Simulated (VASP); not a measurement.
# ErBe (Fd-3m) in VASP: single point with PBE

Aim: the single point of ErBe with PBE.

All numbers are computed with VASP 6.6.1; they aren't measurements. Logs are shortened: lines on timing, memory, paths and dates and some standing lists are left out, and cuts for length are marked.

**1. The cell of the first run**

It takes space group Fd-3m (No. 227, cubic). Conventional cell: a = 6.756 Å, b = 6.756 Å, c = 6.756 Å, α = 90.00°, β = 90.00°, γ = 90.00°. Within 3.9 Å of Er (site symmetry -43m) lie 4 Er at 2.93 Å and 10 Be at 2.93 to 3.38 Å. Be (site symmetry -43m) has 10 Er at 2.93 to 3.38 Å and 4 Be at 2.93 Å within 3.9 Å.

The cell was generated, and may not be a known phase.

**2. Single point, PBE**

INCAR reads:

```
SYSTEM = ErBe
PREC     = Accurate       ! precision mode
ENCUT    = 600            ! plane-wave cutoff, eV
EDIFF    = 1E-6           ! SCF threshold, eV
ISMEAR   = 0              ! smearing method
SIGMA    = 0.2            ! smearing width, eV
LREAL    = .False.        ! projectors in reciprocal space
LASPH    = .True.         ! aspherical terms in the spheres
NELM     = 200            ! most SCF steps
ALGO     = Normal         ! electronic algorithm
ISIF     = 2              ! what is computed and relaxed
LWAVE    = .False.        ! write WAVECAR
LCHARG   = .False.        ! write CHGCAR
GGA      = PE             ! functional
NBANDS   = 32             ! bands
GGA_COMPAT= .False.      
LMAXMIX  = 6              ! l up to which the mixer works
```

KPOINTS reads:

```
Automatic mesh
0
Gamma
  5 5 5
  0 0 0
```

POSCAR reads:

```
ErBe
1.0
    0.0000000000      3.3778453373      3.3778453373
    3.3778453373      0.0000000000      3.3778453373
    3.3778453373      3.3778453373      0.0000000000
Er Be
2 2
Direct
    0.7500000000      0.7500000000      0.7500000000
    0.5000000000      0.5000000000      0.5000000000
    0.0000000000      0.0000000000      0.0000000000
    0.2500000000      0.2500000000      0.2500000000
```

Potentials or basis: VASP PAW PBE potentials, release 64 (Er, Be).

Run with:

```bash
$ cat potpaw_PBE.64/Er/POTCAR potpaw_PBE.64/Be/POTCAR > POTCAR
$ mpirun -np 1 vasp_std > vasp.out
```

OUTCAR:

```text
SYSTEM = ErBe
   PREC = Accurate
   ENCUT = 600
   EDIFF = 1E-6
   ISMEAR = 0
   LREAL = .False.
   LASPH = .True.
   NELM = 200
   ISIF = 2
   GGA = PE

 ion  position               nearest neighbor table
   1  0.750  0.750  0.750-   2 2.93   2 2.93   2 2.93   2 2.93   3 2.93   3 2.93   3 2.93   3 2.93

   2  0.500  0.500  0.500-   4 2.93   4 2.93   4 2.93   1 2.93   4 2.93   1 2.93   1 2.93   1 2.93

   3  0.000  0.000  0.000-   1 2.93   1 2.93   1 2.93   1 2.93
   4  0.250  0.250  0.250-   2 2.93   2 2.93   2 2.93   2 2.93

  LATTYP: Found a face centered cubic cell.
 ALAT       =     6.7556906746

  Lattice vectors:

 A1 = (   0.0000000000,   3.3778453373,   3.3778453373)
 A2 = (   3.3778453373,   0.0000000000,   3.3778453373)
 A3 = (   3.3778453373,   3.3778453373,   0.0000000000)

Analysis of symmetry for initial positions (statically):
=====================================================================
 Subroutine PRICEL returns:
 Original cell was already a primitive cell.

 Routine SETGRP: Setting up the symmetry group for a
 face centered cubic supercell.

 Subroutine GETGRP returns: Found 48 space group operations
 (whereof 24 operations were pure point group operations)
 out of a pool of 48 trial point group operations.

The static configuration has the point symmetry T_d .
 The point group associated with its full space group is O_h .

Analysis of symmetry for dynamics (positions and initial velocities):
=====================================================================
 Subroutine PRICEL returns:
 Original cell was already a primitive cell.

 Routine SETGRP: Setting up the symmetry group for a
 face centered cubic supercell.

 Subroutine GETGRP returns: Found 48 space group operations
 (whereof 24 operations were pure point group operations)
 out of a pool of 48 trial point group operations.

The dynamic configuration has the point symmetry T_d .
 The point group associated with its full space group is O_h .

 Subroutine INISYM returns: Found 48 space group operations
 (whereof 24 operations are pure point group operations),
 and found     1 'primitive' translations

----------------------------------------------------------------------------------------

                                     Primitive cell

  volume of cell :      77.0813

  direct lattice vectors                    reciprocal lattice vectors
     0.000000000  3.377845337  3.377845337    -0.148023355  0.148023355  0.148023355
     3.377845337  0.000000000  3.377845337     0.148023355 -0.148023355  0.148023355
     3.377845337  3.377845337  0.000000000     0.148023355  0.148023355 -0.148023355

  length of vectors
     4.776994688  4.776994688  4.776994688     0.256383972  0.256383972  0.256383972

  position of ions in fractional coordinates (direct lattice)
     0.750000000  0.750000000  0.750000000
     0.500000000  0.500000000  0.500000000
     0.000000000  0.000000000  0.000000000
     0.250000000  0.250000000  0.250000000

  ion indices of the primitive-cell ions
   primitive index   ion index
                 1           1
                 2           2
                 3           3
                 4           4

----------------------------------------------------------------------------------------

 KPOINTS: Automatic mesh

Automatic generation of k-mesh.
 Grid dimensions read from file:
 generate k-points for:    5    5    5

 Generating k-lattice:

  Cartesian coordinates                     Fractional coordinates (reciprocal lattice)
    -0.029604671  0.029604671  0.029604671     0.200000000  0.000000000  0.000000000
     0.029604671 -0.029604671  0.029604671     0.000000000  0.200000000  0.000000000
     0.029604671  0.029604671 -0.029604671     0.000000000  0.000000000  0.200000000

  Length of vectors
     0.051276794  0.051276794  0.051276794

  Shift w.r.t. Gamma in fractional coordinates (k-lattice)
     0.000000000  0.000000000  0.000000000

 Subroutine IBZKPT returns following result:
 ===========================================

 Found     10 irreducible k-points:

 Following reciprocal coordinates:
            Coordinates               Weight
  0.000000  0.000000  0.000000      1.000000
  0.200000  0.000000  0.000000      8.000000
  0.400000  0.000000  0.000000      8.000000
  0.200000  0.200000  0.000000      6.000000
  0.400000  0.200000  0.000000     24.000000
 -0.400000  0.200000  0.000000     24.000000
 -0.200000  0.200000  0.000000     12.000000
  0.400000  0.400000  0.000000      6.000000
 -0.400000  0.400000  0.000000     12.000000
 -0.400000  0.400000  0.200000     24.000000
   k-points           NKPTS =     10   k-points in BZ     NKDIM =     10   number of bands    NBANDS=     32
   number of dos      NEDOS =    301   number of ions     NIONS =      4
   total plane-waves  NPLWV =  64000
   dimension x,y,z NGX =    40 NGY =   40 NGZ =   40
   dimension x,y,z NGXF=    80 NGYF=   80 NGZF=   80
   ions per type =               2   2
   NGX,Y,Z   is equivalent  to a cutoff of  13.92, 13.92, 13.92 a.u.
   NGXF,Y,Z  is equivalent  to a cutoff of  27.84, 27.84, 27.84 a.u.
 SYSTEM =  ErBe
   PREC   = accura    normal or accurate (medium, high low for compatibility)
   ISTART =      0    job   : 0-new  1-cont  2-samecut
   ICHARG =      2    charge: 1-file 2-atom 10-const
   ISPIN  =      1    spin polarized calculation?
   LNONCOLLINEAR =      F non collinear calculations
   LSORBIT =      F    spin-orbit coupling
   LASPH  =      T    aspherical Exc in radial PAW
   ENCUT  =  600.0 eV  44.10 Ry    6.64 a.u.   9.54  9.54  9.54*2*pi/ulx,y,z
   NELM   =    200;   NELMIN=  2; NELMDL= -5     # of ELM steps
   EDIFF  = 0.1E-05   stopping-criterion for ELM
   LREAL  =      F    real-space projection
   EDIFFG = 0.1E-04   stopping-criterion for IOM
   NSW    =      0    number of steps for IOM
   IBRION =     -1    ionic relax: 0-MD 1-quasi-New 2-CG
   NFREE  =      0    steps in history (QN), initial steepest desc. (CG)
   ISIF   =      2    stress and relaxation
   ISYM   =      2    0-nonsym 1-usesym 2-fastsym
   POTIM  = 0.5000    time-step for ionic-motion
   TEBEG  =    0.0;   TEEND  =   0.0 temperature during run
   PSTRESS=    0.0 pullay stress
   NELECT =      48.0000    total number of electrons
   NUPDOWN=      -1.0000    fix difference up-down
   EMIN   =  10.00;   EMAX   =-10.00  energy-range for DOS
   EFERMI =   0.00;   METHOD = LEGACY
   ISMEAR =     0;   SIGMA  =   0.20  broadening in eV -4-tet -1-fermi 0-gaus
   EFERMI_NEDOS =   21; number of points for ismear=-14 and -15
   IALGO  =     38    algorithm
   IMIX   =      4    mixing-type and parameters
     AMIX     =   0.40;   BMIX     =  1.00
     AMIX_MAG =   1.60;   BMIX_MAG =  1.00
  volume/ion in A,a.u.               =      19.27       130.04
  Fermi-wavevector in a.u.,A,eV,Ry     =   1.397995  2.641827 26.591074  1.954389
  Thomas-Fermi vector in A             =   2.521196
   LORBIT       =      0    0 simple, 1 ext, 2 COOP (PROOUT), +10 PAW based schemes
   GGA     = PE    functional components
   LHFCALC =     F    Hartree Fock is set to
   AEXX    =    0.0000 exact exchange contribution
   IVDW    =     0    specifies the selected vdW correction
   LEPSILON=     F    determine dielectric tensor
   LRPA    =     F    only Hartree local field effects (RPA)
 non-spin polarized calculation
 Gauss-broadening in eV      SIGMA  =   0.20
  energy-cutoff  :      600.00
  volume of cell :       77.08
 maximum number of plane-waves:      2637
 NGX is ok and might be reduce to    40

 number of electron      47.9999980 magnetization

 Free energy of the ion-electron system (eV)
  ---------------------------------------------------
  ext. energy  EPLUGINS =         0.00000000
  ---------------------------------------------------
  free energy    TOTEN  =       -14.19373744 eV

  energy without entropy =      -13.52143374  energy(sigma->0) =      -13.85758559

 E-fermi :   3.0554     XC(G=0): -10.3674

 val. band max:        3.0530702965   @ k =  -0.2000   0.2000   0.0000
 cond. band min:       3.0778092228   @ k =  -0.4000   0.2000   0.0000
 fundamental gap:      0.0247389264
 Fermi energy:         3.0553643489

 k-point     1 :       0.0000    0.0000    0.0000
  band No.  band energies     occupation
      1     -45.1991      2.00000
      2     -44.9043      2.00000
      3     -19.9120      2.00000
      4     -19.9120      2.00000
      5     -19.9120      2.00000
      6     -19.0961      2.00000
[... 24 lines left out ...]
     31       4.1077      0.00000
     32       6.2943      0.00000

 k-point     2 :       0.2000    0.0000    0.0000
  band No.  band energies     occupation
      1     -45.1788      2.00000
      2     -44.9251      2.00000
      3     -19.9520      2.00000
      4     -19.9520      2.00000
      5     -19.9237      2.00000
      6     -19.0970      2.00000
[... 24 lines left out ...]
     31       4.8231      0.00000
     32       7.2034      0.00000

 k-point     3 :       0.4000    0.0000    0.0000
  band No.  band energies     occupation
      1     -45.1360      2.00000
      2     -44.9689      2.00000
      3     -20.0095      2.00000
      4     -20.0095      2.00000
      5     -19.9480      2.00000
      6     -19.0913      2.00000
[... 24 lines left out ...]
     31       6.3730      0.00000
     32       6.3730      0.00000

 k-point     4 :       0.2000    0.2000    0.0000
  band No.  band energies     occupation
      1     -45.1713      2.00000
      2     -44.9328      2.00000
      3     -19.9980      2.00000
      4     -19.9980      2.00000
      5     -19.8405      2.00000
      6     -19.1872      2.00000
[... 164 lines left out ...]
     31       5.5595      0.00000
     32       7.6009      0.00000

 k-point     9 :      -0.4000    0.4000    0.0000
  band No.  band energies     occupation
      1     -45.0668      2.00000
      2     -45.0387      2.00000
      3     -20.1498      2.00000
      4     -20.1075      2.00000
      5     -19.5998      2.00000
      6     -19.4494      2.00000
[... 24 lines left out ...]
     31       5.7975      0.00000
     32       6.8020      0.00000

 k-point    10 :      -0.4000    0.4000    0.2000
  band No.  band energies     occupation
      1     -45.0895      2.00000
      2     -45.0159      2.00000
      3     -20.1404      2.00000
      4     -20.0973      2.00000
      5     -19.6583      2.00000
      6     -19.3807      2.00000
[... 24 lines left out ...]
     31       6.2488      0.00000
     32       6.6586      0.00000

------------------------ aborting loop because EDIFF is reached ----------------------------------------

  FORCE on cell =-STRESS in cart. coord.  units (eV):
  Direction    XX          YY          ZZ          XY          YZ          ZX
  --------------------------------------------------------------------------------------
  -------------------------------------------------------------------------------------
  Total       -2.0631176     -2.0631176     -2.0631176      0.0000000      0.0000000      0.0000000
  in kB      -42.8830138    -42.8830138    -42.8830138      0.0000000      0.0000000      0.0000000
  external PRESSURE =     -42.8830138 kB  Pullay stress =       0.0000000 kB

 VOLUME and BASIS-vectors are now :
 -----------------------------------------------------------------------------
  energy-cutoff  :      600.00
  volume of cell :       77.08
      direct lattice vectors                 reciprocal lattice vectors
     0.000000000  3.377845337  3.377845337    -0.148023355  0.148023355  0.148023355
     3.377845337  0.000000000  3.377845337     0.148023355 -0.148023355  0.148023355
     3.377845337  3.377845337  0.000000000     0.148023355  0.148023355 -0.148023355

 POSITION                                       TOTAL-FORCE (eV/Angst)
 -----------------------------------------------------------------------------------
      5.06677      5.06677      5.06677        -0.000000     -0.000000     -0.000000
      3.37785      3.37785      3.37785         0.000000      0.000000      0.000000
      0.00000      0.00000      0.00000        -0.000000      0.000000     -0.000000
      1.68892      1.68892      1.68892        -0.000000     -0.000000     -0.000000
 -----------------------------------------------------------------------------------
    total drift:                               -0.000000     -0.000000      0.000000

  FREE ENERGIE OF THE ION-ELECTRON SYSTEM (eV)
  ---------------------------------------------------
  free  energy   TOTEN  =       -14.1937374369 eV

  energy  without entropy=      -13.5214337360  energy(sigma->0) =      -13.85758559
```

Wall time 2 min (1 thread of Intel Xeon 8481C, shared host); peak memory 0.25 GiB.

What came out:

| Property | Result |
| --- | --- |
| Free energy | -14.1937 eV |
| Pressure | -4.3 GPa |
| Band gap on the k mesh | zero (bands 24 and 25 overlap by 0.33 eV) |

Levels at points of the mesh, in eV from the Fermi level:
```csv
k point,band 23,band 24,band 25,band 26,band 27,band 28
"(0.00, 0.00, 0.00)",-0.03,0.23,0.23,0.23,0.50,0.50
```

Caveat: the cell stands under tension; spin-orbit coupling is left out, which moves the levels of the heavy elements; semilocal functionals describe open f shells poorly, which spoils levels, moments and volumes.

The gap in the log of VASP goes by the Fermi energy; the results here count the filled bands.